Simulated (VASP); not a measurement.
# NaH (Fm-3m) in VASP: single point with PBE

Aim: the single point of NaH with PBE.

Program: VASP 6.6.1. These are calculated values, not measurements. Logs are shortened: lines on timing, memory, paths and dates and some standing lists are left out, and cuts for length are marked.

## (1) The cell of the first run

The structure is cubic, space group Fm-3m (No. 225). Conventional cell: a = 4.943 Å, b = 4.943 Å, c = 4.943 Å, α = 90.00°, β = 90.00°, γ = 90.00°. Within 3.3 Å of Na (site symmetry m-3m) lie 6 H at 2.47 Å. H (site symmetry m-3m) has 6 Na at 2.47 Å within 3.3 Å.

## (2) Single point, PBE

INCAR

```
SYSTEM = NaH
  PREC = Accurate
  ENCUT = 500
  EDIFF = 1E-6
  ISMEAR = 0
  SIGMA = 0.1
  LREAL = .False.
  LASPH = .True.
  NELM = 120
  ALGO = Normal
  ISIF = 2
  LWAVE = .False.
  LCHARG = .False.
  GGA = PE
  NBANDS = 11
  GGA_COMPAT = .False.
```

KPOINTS

```
regular mesh
0
Gamma
  6 6 6
  0 0 0
```

POSCAR

```
NaH
1.0
    0.0000000000      2.4712823094      2.4712823094
    2.4712823094      0.0000000000      2.4712823094
    2.4712823094      2.4712823094      0.0000000000
Na H
1 1
Direct
    0.0000000000      0.0000000000      0.0000000000
    0.5000000000      0.5000000000      0.5000000000
```

Potentials or basis: VASP PAW PBE potentials, release 64 (Na_pv, H).

Launch:

```console
$ cat potpaw_PBE.64/Na_pv/POTCAR potpaw_PBE.64/H/POTCAR > POTCAR
$ mpirun -np 1 vasp_std > vasp.out
```

OUTCAR:

```text
SYSTEM = NaH
   PREC = Accurate
   ENCUT = 500
   EDIFF = 1E-6
   ISMEAR = 0
   LREAL = .False.
   LASPH = .True.
   NELM = 120
   ISIF = 2
   GGA = PE

 ion  position               nearest neighbor table
   1  0.000  0.000  0.000-
   2  0.500  0.500  0.500-

  LATTYP: Found a face centered cubic cell.
 ALAT       =     4.9425646188

  Lattice vectors:

 A1 = (   0.0000000000,   2.4712823094,   2.4712823094)
 A2 = (   2.4712823094,   0.0000000000,   2.4712823094)
 A3 = (   2.4712823094,   2.4712823094,   0.0000000000)

Analysis of symmetry for initial positions (statically):
=====================================================================
 Subroutine PRICEL returns:
 Original cell was already a primitive cell.

 Routine SETGRP: Setting up the symmetry group for a
 face centered cubic supercell.

 Subroutine GETGRP returns: Found 48 space group operations
 (whereof 48 operations were pure point group operations)
 out of a pool of 48 trial point group operations.

The static configuration has the point symmetry O_h .

Analysis of symmetry for dynamics (positions and initial velocities):
=====================================================================
 Subroutine PRICEL returns:
 Original cell was already a primitive cell.

 Routine SETGRP: Setting up the symmetry group for a
 face centered cubic supercell.

 Subroutine GETGRP returns: Found 48 space group operations
 (whereof 48 operations were pure point group operations)
 out of a pool of 48 trial point group operations.

The dynamic configuration has the point symmetry O_h .

 Subroutine INISYM returns: Found 48 space group operations
 (whereof 48 operations are pure point group operations),
 and found     1 'primitive' translations

----------------------------------------------------------------------------------------

                                     Primitive cell

  volume of cell :      30.1854

  direct lattice vectors                    reciprocal lattice vectors
     0.000000000  2.471282309  2.471282309    -0.202324113  0.202324113  0.202324113
     2.471282309  0.000000000  2.471282309     0.202324113 -0.202324113  0.202324113
     2.471282309  2.471282309  0.000000000     0.202324113  0.202324113 -0.202324113

  length of vectors
     3.494920958  3.494920958  3.494920958     0.350435642  0.350435642  0.350435642

  position of ions in fractional coordinates (direct lattice)
     0.000000000  0.000000000  0.000000000
     0.500000000  0.500000000  0.500000000

  ion indices of the primitive-cell ions
   primitive index   ion index
                 1           1
                 2           2

----------------------------------------------------------------------------------------

 KPOINTS: regular mesh

Automatic generation of k-mesh.
 Grid dimensions read from file:
 generate k-points for:    6    6    6

 Generating k-lattice:

  Cartesian coordinates                     Fractional coordinates (reciprocal lattice)
    -0.033720685  0.033720685  0.033720685     0.166666667  0.000000000  0.000000000
     0.033720685 -0.033720685  0.033720685     0.000000000  0.166666667  0.000000000
     0.033720685  0.033720685 -0.033720685     0.000000000  0.000000000  0.166666667

  Length of vectors
     0.058405940  0.058405940  0.058405940

  Shift w.r.t. Gamma in fractional coordinates (k-lattice)
     0.000000000  0.000000000  0.000000000

 Subroutine IBZKPT returns following result:
 ===========================================

 Found     16 irreducible k-points:

 Following reciprocal coordinates:
            Coordinates               Weight
  0.000000  0.000000  0.000000      1.000000
  0.166667  0.000000  0.000000      8.000000
  0.333333  0.000000  0.000000      8.000000
  0.500000  0.000000  0.000000      4.000000
  0.166667  0.166667  0.000000      6.000000
  0.333333  0.166667  0.000000     24.000000
[... 8 lines left out ...]
 -0.333333  0.333333  0.166667     24.000000
 -0.333333  0.500000  0.166667     12.000000
   k-points           NKPTS =     16   k-points in BZ     NKDIM =     16   number of bands    NBANDS=     11
   number of dos      NEDOS =    301   number of ions     NIONS =      2
   total plane-waves  NPLWV =  21952
   dimension x,y,z NGX =    28 NGY =   28 NGZ =   28
   dimension x,y,z NGXF=    56 NGYF=   56 NGZF=   56
   ions per type =               1   1
   NGX,Y,Z   is equivalent  to a cutoff of  13.32, 13.32, 13.32 a.u.
   NGXF,Y,Z  is equivalent  to a cutoff of  26.64, 26.64, 26.64 a.u.
 SYSTEM =  NaH
   PREC   = accura    normal or accurate (medium, high low for compatibility)
   ISTART =      0    job   : 0-new  1-cont  2-samecut
   ICHARG =      2    charge: 1-file 2-atom 10-const
   ISPIN  =      1    spin polarized calculation?
   LNONCOLLINEAR =      F non collinear calculations
   LSORBIT =      F    spin-orbit coupling
   LASPH  =      T    aspherical Exc in radial PAW
   ENCUT  =  500.0 eV  36.75 Ry    6.06 a.u.   6.37  6.37  6.37*2*pi/ulx,y,z
   NELM   =    120;   NELMIN=  2; NELMDL= -5     # of ELM steps
   EDIFF  = 0.1E-05   stopping-criterion for ELM
   LREAL  =      F    real-space projection
   EDIFFG = 0.1E-04   stopping-criterion for IOM
   NSW    =      0    number of steps for IOM
   IBRION =     -1    ionic relax: 0-MD 1-quasi-New 2-CG
   NFREE  =      0    steps in history (QN), initial steepest desc. (CG)
   ISIF   =      2    stress and relaxation
   ISYM   =      2    0-nonsym 1-usesym 2-fastsym
   POTIM  = 0.5000    time-step for ionic-motion
   TEBEG  =    0.0;   TEEND  =   0.0 temperature during run
   PSTRESS=    0.0 pullay stress
   NELECT =       8.0000    total number of electrons
   NUPDOWN=      -1.0000    fix difference up-down
   EMIN   =  10.00;   EMAX   =-10.00  energy-range for DOS
   EFERMI =   0.00;   METHOD = LEGACY
   ISMEAR =     0;   SIGMA  =   0.10  broadening in eV -4-tet -1-fermi 0-gaus
   EFERMI_NEDOS =   21; number of points for ismear=-14 and -15
   IALGO  =     38    algorithm
   IMIX   =      4    mixing-type and parameters
     AMIX     =   0.40;   BMIX     =  1.00
     AMIX_MAG =   1.60;   BMIX_MAG =  1.00
  volume/ion in A,a.u.               =      15.09       101.85
  Fermi-wavevector in a.u.,A,eV,Ry     =   1.051572  1.987183 15.045381  1.105804
  Thomas-Fermi vector in A             =   2.186621
   LORBIT       =      0    0 simple, 1 ext, 2 COOP (PROOUT), +10 PAW based schemes
   GGA     = PE    functional components
   LHFCALC =     F    Hartree Fock is set to
   AEXX    =    0.0000 exact exchange contribution
   IVDW    =     0    specifies the selected vdW correction
   LEPSILON=     F    determine dielectric tensor
   LRPA    =     F    only Hartree local field effects (RPA)
 non-spin polarized calculation
 Gauss-broadening in eV      SIGMA  =   0.10
  energy-cutoff  :      500.00
  volume of cell :       30.19
 maximum number of plane-waves:       778
 NGX is ok and might be reduce to    28

 number of electron       8.0000004 magnetization

 Free energy of the ion-electron system (eV)
  ---------------------------------------------------
  ext. energy  EPLUGINS =         0.00000000
  ---------------------------------------------------
  free energy    TOTEN  =        -5.07874456 eV

  energy without entropy =       -5.07874456  energy(sigma->0) =       -5.07874456

 E-fermi :  -0.8335     XC(G=0):  -7.5470

 val. band max:       -1.3611260675   @ k =  -0.3333   0.5000   0.1667
 cond. band min:       2.3299404115   @ k =   0.5000   0.0000   0.0000
 fundamental gap:      3.6910664790
 Fermi energy:        -0.8334785485

 k-point     1 :       0.0000    0.0000    0.0000
  band No.  band energies     occupation
      1     -23.5442      2.00000
      2     -23.5442      2.00000
      3     -23.5442      2.00000
      4      -4.7498      2.00000
      5       8.5202      0.00000
      6      13.7871      0.00000
      7      13.7871      0.00000
      8      13.7871      0.00000
      9      14.4864      0.00000
     10      14.4864      0.00000
     11      14.4864      0.00000

 k-point     2 :       0.1667    0.0000    0.0000
  band No.  band energies     occupation
      1     -23.5629      2.00000
      2     -23.5465      2.00000
      3     -23.5465      2.00000
      4      -4.3030      2.00000
      5       7.1126      0.00000
      6      10.5775      0.00000
      7      12.6733      0.00000
      8      12.6733      0.00000
      9      15.7804      0.00000
     10      15.7804      0.00000
     11      15.9987      0.00000

 k-point     3 :       0.3333    0.0000    0.0000
  band No.  band energies     occupation
      1     -23.5998      2.00000
      2     -23.5511      2.00000
      3     -23.5511      2.00000
      4      -3.1095      2.00000
      5       4.0554      0.00000
      6       9.3067      0.00000
      7      11.8941      0.00000
      8      11.8941      0.00000
      9      14.8822      0.00000
     10      14.8822      0.00000
     11      16.9409      0.00000

 k-point     4 :       0.5000    0.0000    0.0000
  band No.  band energies     occupation
      1     -23.6180      2.00000
      2     -23.5534      2.00000
      3     -23.5534      2.00000
      4      -2.1405      2.00000
      5       2.3299      0.00000
      6       9.0078      0.00000
      7      11.6521      0.00000
      8      11.6521      0.00000
      9      14.3423      0.00000
     10      14.3423      0.00000
     11      16.7501      0.00000
[... 127 lines left out ...]
 k-point    14 :       0.5000    0.3333    0.1667
  band No.  band energies     occupation
      1     -23.5980      2.00000
      2     -23.5725      2.00000
      3     -23.5596      2.00000
      4      -2.2530      2.00000
      5       4.2424      0.00000
      6       6.2126      0.00000
      7       8.9118      0.00000
      8      13.4054      0.00000
      9      13.7458      0.00000
     10      15.8670      0.00000
     11      19.5391      0.00000

 k-point    15 :      -0.3333    0.3333    0.1667
  band No.  band energies     occupation
      1     -23.5999      2.00000
      2     -23.5809      2.00000
      3     -23.5637      2.00000
      4      -1.5675      2.00000
      5       3.6235      0.00000
      6       5.3489      0.00000
      7       8.0993      0.00000
      8      13.4574      0.00000
      9      14.7313      0.00000
     10      17.0363      0.00000
     11      18.7978      0.00000

 k-point    16 :      -0.3333    0.5000    0.1667
  band No.  band energies     occupation
      1     -23.6002      2.00000
      2     -23.5798      2.00000
      3     -23.5707      2.00000
      4      -1.3611      2.00000
      5       3.7874      0.00000
      6       5.6023      0.00000
      7       6.9850      0.00000
      8      13.0246      0.00000
      9      13.1345      0.00000
     10      18.5467      0.00000
     11      18.8743      0.00000

------------------------ aborting loop because EDIFF is reached ----------------------------------------

  FORCE on cell =-STRESS in cart. coord.  units (eV):
  Direction    XX          YY          ZZ          XY          YZ          ZX
  --------------------------------------------------------------------------------------
  -------------------------------------------------------------------------------------
  Total       -0.2763320     -0.2763320     -0.2763320      0.0000000      0.0000000     -0.0000000
  in kB      -14.6671166    -14.6671166    -14.6671166      0.0000000      0.0000000     -0.0000000
  external PRESSURE =     -14.6671166 kB  Pullay stress =       0.0000000 kB

 VOLUME and BASIS-vectors are now :
 -----------------------------------------------------------------------------
  energy-cutoff  :      500.00
  volume of cell :       30.19
      direct lattice vectors                 reciprocal lattice vectors
     0.000000000  2.471282309  2.471282309    -0.202324113  0.202324113  0.202324113
     2.471282309  0.000000000  2.471282309     0.202324113 -0.202324113  0.202324113
     2.471282309  2.471282309  0.000000000     0.202324113  0.202324113 -0.202324113

 POSITION                                       TOTAL-FORCE (eV/Angst)
 -----------------------------------------------------------------------------------
      0.00000      0.00000      0.00000        -0.000000      0.000000     -0.000000
      2.47128      2.47128      2.47128         0.000000     -0.000000      0.000000
 -----------------------------------------------------------------------------------
    total drift:                               -0.000000     -0.000000     -0.000000

  FREE ENERGIE OF THE ION-ELECTRON SYSTEM (eV)
  ---------------------------------------------------
  free  energy   TOTEN  =        -5.0787445574 eV

  energy  without entropy=       -5.0787445574  energy(sigma->0) =       -5.07874456
```

Wall time 5.8 s (1 thread of Intel Xeon Platinum 8259CL at 2.50GHz (Skylake/Cascade Lake), shared host); peak memory 0.14 GiB.

What came out:

| Quantity | Value |
| --- | --- |
| Free energy | -5.0787 eV |
| Pressure | -1.5 GPa |
| Band gap on the k mesh | 3.69 eV (least direct gap 4.47 eV) |

Levels at points of the mesh, in eV from the valence-band top:
```
           k point  band 1  band 2  band 3  band 4  band 5  band 6  band 7  band 8
(0.00, 0.00, 0.00)  -22.18  -22.18  -22.18   -3.39    9.88   15.15   15.15   15.15
(0.50, 0.00, 0.00)  -22.26  -22.19  -22.19   -0.78    3.69   10.37   13.01   13.01
(0.50, 0.50, 0.00)  -22.25  -22.21  -22.21   -0.12    4.55    9.83   10.31   10.31
```
